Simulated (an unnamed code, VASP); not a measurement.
**Two plane-wave programs on HfO2**

File INCAR:

```
SYSTEM = HfO2
PREC = Accurate
ENCUT = 520
EDIFF = 1E-6
ISMEAR = 0
SIGMA = 0.05
LREAL = .False.
LASPH = .True.
NELM = 100
ALGO = Normal
ISIF = 2
LWAVE = .False.
LCHARG = .True.
GGA = PE
LELF = .True.
LVHAR = .True.
NBANDS = 31
```

Contents of KPOINTS:

```
Automatic mesh
0
Gamma
  6 6 8
  0 0 0
```

POSCAR

```
HfO2
1.0
    4.8812946518      0.0000000000      0.0000000000
    0.0000000000      4.8812946518      0.0000000000
    0.0000000000      0.0000000000      3.2380276120
Hf O
2 4
Direct
   -0.0499768723     -0.0499768723     -0.2130926856
    0.5000000000      0.5000000000      0.5000000000
    0.1948368017      0.8051631983      0.5000000000
    0.3051631983      0.3051631983      0.0000000000
    0.6948368017      0.6948368017      0.0000000000
    0.8051631983      0.1948368017      0.5000000000
```

Input for the unnamed code:

```yaml
crystal:
  lattice:
    - [4.8812946518, 0.0, 0.0]
    - [0.0, 4.8812946518, 0.0]
    - [0.0, 0.0, 3.238027612]
  atoms:
    - { symbol: Hf, position: [-0.0499768723, -0.0499768723, -0.2130926856] }
    - { symbol: Hf, position: [0.5, 0.5, 0.5] }
    - { symbol: O, position: [0.1948368017, 0.8051631983, 0.5] }
    - { symbol: O, position: [0.3051631983, 0.3051631983, 0.0] }
    - { symbol: O, position: [0.6948368017, 0.6948368017, 0.0] }
    - { symbol: O, position: [0.8051631983, 0.1948368017, 0.5] }
basis:
  ecutwfc: 420
kpoints:
  mp_grid: { grid: [6, 6, 8] }
hamiltonian:
  xc: pbe
  pseudopotentials: { kind: paw, paw: { folder: soft_1 } }
scf:
  occupations: { method: gaussian, width: 0.05 }
output:
  forces: true
  stress: true
  eigenvalues: true
```

Alike in both runs: task single point; functional PBE; k mesh 6 × 6 × 8; occupations gaussian, width 0.05 eV; no spin polarisation.

|  | VASP | unnamed code |
| --- | --- | --- |
| version | VASP 6.6.1 | unnamed code |
| potentials or method | VASP PAW PBE potentials, release 64 (Hf_pv, O) | scalar-relativistic, plane waves, PAW |
| plane-wave cutoff (eV) | 520 | 420 |
| valence electrons in the cell | 44 | 76 |

```csv
,VASP,unnamed code,unnamed code less VASP
gap on the k mesh at the Fermi level (eV),3.07,3.11,+0.039
least direct gap on the mesh (eV),3.41,3.44,+0.033
rms of the force components (eV/Å),5.481,5.469,-0.0119
```

Atom by atom the forces differ by 0.051 eV/Å (rms over components). With one functional, cell and mesh, what is left measures potentials, basis and numerics. VASP's potentials hold 44 valence electrons a cell and the unnamed code's 76, so a difference there can come from the potentials and not from the codes.

Neither program's run includes spin-orbit coupling.

Run times:

|  | unnamed code | VASP |
| --- | --- | --- |
| wall time | 43 s | not given |
| run on | 2 threads | 1 core |
| processor | Arm Neoverse N1 | AMD EPYC 9R45 (Zen 5) |
| launch command | `dft run input.yaml --threads 2 --pin off --max-ram 4096MiB --backend cpu --events-out ev --progress --plain --runs-dir out` | `mpirun -np 1 vasp_std > vasp.out` |

Each run was timed once on a shared host, so it is rough. A time includes anything else that the run computed. The unnamed code was a development build. These times show the scale of the cost.
